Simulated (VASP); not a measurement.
Input of a VASP 6.6.1 run:

File INCAR:

```
PREC = Accurate
ENCUT = 520
EDIFF = 1E-6
ISMEAR = 0
SIGMA = 0.2
LREAL = F
LASPH = T
NELM = 80
ALGO = Normal
ISIF = 2
LWAVE = F
LCHARG = F
GGA = PE
NBANDS = 22
```

KPOINTS

```
regular mesh
0
Gamma
  8 8 8
```

The input POSCAR:

```
TaSnO
1.0
   -1.4805461595      1.4805461595      5.6933567906
    1.4805461595     -1.4805461595      5.6933567906
    1.4805461595      1.4805461595     -5.6933567906
Ta Sn O
1 1 1
Direct
    0.7177645818      0.7177645818      0.0000000000
    0.0082301084      0.0082301084      0.0000000000
    0.2740052998      0.2740052998      0.0000000000
```

Potentials or basis: VASP PAW PBE potentials, release 64 (Ta_pv, Sn_d, O).

Launch:

```bash
$ cat potpaw_PBE.64/Ta_pv/POTCAR potpaw_PBE.64/Sn_d/POTCAR potpaw_PBE.64/O/POTCAR > POTCAR
$ mpirun -np 1 vasp_std > vasp.out
```

Q: Predict the largest force.

A: 0.084 eV/Å.

Q: What does it give for the band gap on the k mesh?

A: Zero (an odd number of electrons rules out a gap without spin polarisation).

Stress tensor (GPa, compression positive):
```
-0.24  0.00  0.00
 0.00 -0.24  0.00
 0.00  0.00  0.06
```

Caveat: spin-orbit coupling is left out, which moves the levels of the heavy elements.

Cost: the PBE single point behind this (3 atoms in its input) needed 3 min of wall time on one MPI rank of Intel Xeon Platinum 8375C (Ice Lake). The host was shared, so the time is rough.
